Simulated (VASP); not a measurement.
TlHgI3: single point with PBE

The system is TlHgI3.

```xyz
10
Lattice="4.5504 0.0000 0.0000 2.2752 -7.3225 0.0000 0.0000 0.0000 -11.6658" Properties=species:S:1:pos:R:3 pbc="T T T"
I     4.5430   -1.1430   -8.7442
I     2.2741   -6.1822   -2.9118
I     4.5429   -5.2209  -11.0020
I     2.2743   -2.1039   -5.1768
I     2.2734   -2.1009   -0.6557
I     4.5519   -5.2158   -6.4987
Tl    2.2754   -3.6741   -8.7496
Tl    4.5513   -3.6534   -2.9214
Hg    0.0055   -0.0017   -0.0004
Hg    0.0044    0.0063   -5.8324
```

```
Program                : VASP 6.6.1
Task                   : single point
Functional             : PBE
Potentials or basis    : VASP PAW PBE potentials, release 64 (I, Tl_d, Hg)
Cutoff                 : 400 eV
k mesh                 : 3 × 2 × 2
Occupations            : methfessel-paxton, width 0.15 eV
Spin                   : no spin polarisation
Dipole correction      : no
Further INCAR settings : ALGO = Normal; EDIFF = 1e-06; NBANDS = 57
```

- Pressure: -0.5 GPa
- Largest force: 0.424 eV/Å
- Band gap on the k mesh: 1.09 eV (least direct gap 1.23 eV)

Forces on the atoms (eV/Å):
```
I    0.010  0.226 -0.005
I   -0.006 -0.223 -0.015
I    0.026 -0.389 -0.141
I   -0.022  0.396 -0.130
I   -0.021  0.383  0.132
I    0.018 -0.396  0.150
Tl  -0.019 -0.046 -0.002
Tl   0.013  0.058  0.003
Hg   0.000 -0.001  0.011
Hg   0.001 -0.008 -0.003
```

Stress tensor (GPa, compression positive):
```
-0.31  0.09  0.00
 0.09 -0.61  0.00
 0.00  0.00 -0.52
```

Levels at points of the mesh, in eV from the valence-band top:
```csv
k point,band 44,band 45,band 46,band 47,band 48,band 49
"(0.00, 0.00, 0.00)",-0.41,-0.29,-0.04,1.18,1.82,3.79
"(0.00, 0.50, 0.00)",-0.28,-0.16,-0.14,1.49,1.79,3.55
"(0.00, 0.00, 0.50)",-0.41,0.00,0.00,1.27,1.28,3.94
"(0.00, 0.50, 0.50)",-0.22,-0.02,-0.02,1.43,1.43,3.54
```

Run time: 2.6 min on 1 thread of Intel(R) Xeon(R) Processor (Emerald Rapids), on a shared host, peak memory 0.39 GiB.

Caveat: the k points lie up to 0.48 Å⁻¹ apart; spin-orbit coupling is left out, which moves the levels of the heavy elements. A k mesh can miss the band edges.
